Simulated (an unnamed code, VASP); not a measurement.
Ti6O in VASP and in the unnamed code

Contents of INCAR:

```
SYSTEM = Ti6O
  ALGO = Normal
  EDIFF = 1E-6
  ENCUT = 520
  GGA = PE
  ISIF = 2
  ISMEAR = 0
  ISPIN = 2
  LASPH = .TRUE.
  LCHARG = .FALSE.
  LMAXMIX = 4
  LORBIT = 11
  LREAL = .FALSE.
  LWAVE = .FALSE.
  MAGMOM = 1 1 1 1 1 1 0
  NBANDS = 52
  NELM = 150
  PREC = Accurate
  SIGMA = 0.1
```

Contents of KPOINTS:

```
k-points
0
G
  4 4 4
  0 0 0
```

Contents of POSCAR:

```
Ti6O
1.0
   -3.0260792700      3.0260792700      3.0260792700
    3.0260792700     -3.0260792700      3.0260792700
    3.0260792700      3.0260792700     -3.0260792700
Ti O
6 1
Direct
    0.0000000000      0.3260228700      0.3260228700
    0.0000000000      0.6739771300      0.6739771300
    0.3260228700      0.0000000000      0.3260228700
    0.6739771300      0.0000000000      0.6739771300
    0.3260228700      0.3260228700      0.0000000000
    0.6739771300      0.6739771300      0.0000000000
    0.0000000000      0.0000000000      0.0000000000
```

Input for the unnamed code:

```yaml
crystal:
  lattice:
    - [-3.02607927, 3.02607927, 3.02607927]
    - [3.02607927, -3.02607927, 3.02607927]
    - [3.02607927, 3.02607927, -3.02607927]
  atoms:
    - { symbol: Ti, position: [0.0, 0.32602287, 0.32602287], spin: 1.0 }
    - { symbol: Ti, position: [0.0, 0.67397713, 0.67397713], spin: 1.0 }
    - { symbol: Ti, position: [0.32602287, 0.0, 0.32602287], spin: 1.0 }
    - { symbol: Ti, position: [0.67397713, 0.0, 0.67397713], spin: 1.0 }
    - { symbol: Ti, position: [0.32602287, 0.32602287, 0.0], spin: 1.0 }
    - { symbol: Ti, position: [0.67397713, 0.67397713, 0.0], spin: 1.0 }
    - { symbol: O, position: [0.0, 0.0, 0.0] }
basis:
  ecutwfc: 420
kpoints:
  mp_grid: { grid: [4, 4, 4] }
hamiltonian:
  xc: pbe
scf:
  occupations: { method: gaussian, width: 0.1 }
  lower_state_search: "off"
output:
  forces: true
  stress: true
  eigenvalues: true
  populations: true
magnetization:
  spin_polarized: true
```

Alike in both runs: task single point; functional PBE; k mesh 4 × 4 × 4; occupations gaussian, width 0.1 eV; collinear spin.

|  | VASP | unnamed code |
| --- | --- | --- |
| version | VASP 6.6.1 | unnamed code |
| potentials or method | VASP PAW PBE potentials, release 64 (Ti_sv, O) | scalar-relativistic, plane waves, PAW |
| plane-wave cutoff (eV) | 520 | 420 |
| valence electrons in the cell | 78 | 78 |

|  | VASP | unnamed code | unnamed code less VASP |
| --- | --- | --- | --- |
| gap on the k mesh at the Fermi level (eV) | none | none | - |
| pressure (GPa) | 3.3 | 2.7 | -0.58 |
| rms of the force components (eV/Å) | 0.645 | 0.710 | +0.0653 |
| net moment per atom (μB) | 0.00 | 0.00 | -0.001 |

Atom by atom the forces differ by 0.065 eV/Å (rms over components). A gap of «none» marks a metal or a gap that the smearing closes. With one functional, cell and mesh, what is left measures potentials, basis and numerics. The unnamed code's warnings: seeded moment not kept.

The k mesh is coarse, so the values compare programs but aren't converged.

Cost of the runs:

|  | VASP | unnamed code |
| --- | --- | --- |
| wall time | not given | 26 s |
| run on | 1 core | 1 thread |
| processor | AMD EPYC 7R13 | Intel Xeon at 2.5 GHz (Skylake/Cascade Lake) |
| launch command | `mpirun -np 1 vasp_std > vasp.out` | `dft run input.yaml --threads 1 --pin off --max-ram 2560MiB --backend cpu --events-out ev --progress --plain --runs-dir out` |

Each time is that of a single run on a shared host, so it is rough. A run may also have computed things that aren't shown. The unnamed code was a development build. These times show the scale of the cost.
